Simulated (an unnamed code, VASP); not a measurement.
## One calculation of SiSn2Se4, two programs

File INCAR:

```
PREC = Accurate
ENCUT = 600
EDIFF = 1E-6
ISMEAR = 0
SIGMA = 0.1
LREAL = False
LASPH = True
NELM = 60
ALGO = Normal
ISIF = 3
LWAVE = False
LCHARG = False
GGA = PE
IBRION = 2
NSW = 90
EDIFFG = -0.04
```

File KPOINTS:

```
Automatic mesh
0
Gamma
  6 6 6
```

File POSCAR:

```
SiSn2Se4
1.0
   -2.3048383800      2.3048383800      7.1063319600
    2.3048383800     -2.3048383800      7.1063319600
    2.3048383800      2.3048383800     -7.1063319600
Si Sn Se
1 2 4
Direct
    0.0000000000      0.0000000000      0.0000000000
    0.3468770000      0.3468770000      0.0000000000
    0.6531230000      0.6531230000      0.0000000000
    0.8361940000      0.8361940000      0.0000000000
    0.0000000000      0.5000000000      0.5000000000
    0.5000000000      0.0000000000      0.5000000000
    0.1638060000      0.1638060000      0.0000000000
```

Input for the unnamed code:

```yaml
crystal:
  lattice:
    - [-2.30483838, 2.30483838, 7.10633196]
    - [2.30483838, -2.30483838, 7.10633196]
    - [2.30483838, 2.30483838, -7.10633196]
  atoms:
    - { symbol: Si, position: [0.0, 0.0, 0.0] }
    - { symbol: Sn, position: [0.346877, 0.346877, 0.0] }
    - { symbol: Sn, position: [0.653123, 0.653123, 0.0] }
    - { symbol: Se, position: [0.836194, 0.836194, 0.0] }
    - { symbol: Se, position: [0.0, 0.5, 0.5] }
    - { symbol: Se, position: [0.5, 0.0, 0.5] }
    - { symbol: Se, position: [0.163806, 0.163806, 0.0] }
basis:
  ecutwfc: 420
kpoints:
  mp_grid: { grid: [6, 6, 6] }
hamiltonian:
  xc: pbe
scf:
  occupations: { method: gaussian, width: 0.1 }
  lower_state_search: "off"
output:
  forces: true
  stress: true
  eigenvalues: true
relax:
  adjacent_minimum: "off"
  f_tol: 0.04
  max_steps: 70
  cell: { stress_tol: 0.4 }
```

Alike in both runs: task relaxation of cell and atoms; functional PBE; k mesh 6 × 6 × 6; occupations gaussian, width 0.1 eV; no spin polarisation.

```csv
,VASP,unnamed code
version,VASP 6.6.1,unnamed code
potentials or method,"VASP PAW PBE potentials, release 64 (Si, Sn_d, Se), cutoff 600 eV","scalar-relativistic, plane waves, PAW"
valence electrons in the cell,56,96
```

```tsv
	VASP	unnamed code	unnamed code less VASP
gap on the k mesh at the Fermi level, each at its own relaxed structure (eV)	none	none	-
relaxed volume (Å³/atom)	25.05	25.08	+0.033
relaxed length of the cell vector where the two differ most in proportion (Å)	8.159	8.173	+0.0137
```

A gap of «none» marks a metal or a gap that the smearing closes. VASP's potentials hold 56 valence electrons a cell and the unnamed code's 96, so a difference there can come from the potentials and not from the codes.

Noted on VASP's run: the volume moved by over 15 %.

Run times:

|  | unnamed code | VASP |
| --- | --- | --- |
| wall time | 176 s | not given |
| run on | 1 thread | 1 core |
| processor | Intel Xeon at 2.5 GHz (Skylake/Cascade Lake) | AMD EPYC 9R45 (Zen 5) |
| launch command | `dft run input.yaml --threads 1 --pin off --max-ram 2560MiB --backend cpu --events-out ev --progress --plain --runs-dir out` | `mpirun -np 1 vasp_std > vasp.out` |

Each run was timed once on a host shared with other jobs, which can slow it. The unnamed code's time covers its whole relaxation, of 5 steps. The unnamed code was a development build. These times show the scale of the cost.
